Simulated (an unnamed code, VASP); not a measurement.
**CuSi3: VASP beside the unnamed code**

Contents of INCAR:

```
PREC = Accurate
ENCUT = 520
EDIFF = 1E-6
ISMEAR = 0
SIGMA = 0.1
LREAL = F
LASPH = T
NELM = 80
ALGO = Normal
ISIF = 2
LWAVE = F
LCHARG = F
GGA = PE
NBANDS = 20
```

File KPOINTS:

```
Automatic mesh
0
Gamma
  6 6 6
```

File POSCAR:

```
CuSi3
1.0
    3.8292390430      0.0000000000      0.0000000000
    0.0000000000      3.8292390430      0.0000000000
    0.0000000000      0.0000000000      3.8292390430
Si Cu
3 1
Direct
    0.0000000000      0.5000000000      0.5000000000
    0.5000000000      0.0000000000      0.5000000000
    0.5000000000      0.5000000000      0.0000000000
    0.0000000000      0.0000000000      0.0000000000
```

Input for the unnamed code:

```yaml
crystal:
  lattice:
    - [3.829239043, 0.0, 0.0]
    - [0.0, 3.829239043, 0.0]
    - [0.0, 0.0, 3.829239043]
  atoms:
    - { symbol: Si, position: [0.0, 0.5, 0.5] }
    - { symbol: Si, position: [0.5, 0.0, 0.5] }
    - { symbol: Si, position: [0.5, 0.5, 0.0] }
    - { symbol: Cu, position: [0.0, 0.0, 0.0] }
basis:
  ecutwfc: 420
kpoints:
  mp_grid: { grid: [6, 6, 6] }
hamiltonian:
  xc: pbe
scf:
  occupations: { method: gaussian, width: 0.1 }
  lower_state_search: "off"
output:
  forces: true
  stress: true
  eigenvalues: true
```

Alike in both runs: task single point; functional PBE; k mesh 6 × 6 × 6; occupations gaussian, width 0.1 eV; no spin polarisation.

```csv
,VASP,unnamed code
version,VASP 6.6.1,unnamed code
potentials or method,"VASP PAW PBE potentials, release 64 (Si, Cu)","scalar-relativistic, plane waves, PAW"
plane-wave cutoff (eV),520,420
valence electrons in the cell,23,31
```

|  | VASP | unnamed code | unnamed code less VASP |
| --- | --- | --- | --- |
| gap on the k mesh at the Fermi level (eV) | none | none | - |
| pressure (GPa) | 0.2 | 0.2 | +0.09 |

A gap of «none» marks a metal or a gap that the smearing closes. VASP's potentials hold 23 valence electrons a cell and the unnamed code's 31, so a difference there can come from the potentials and not from the codes.
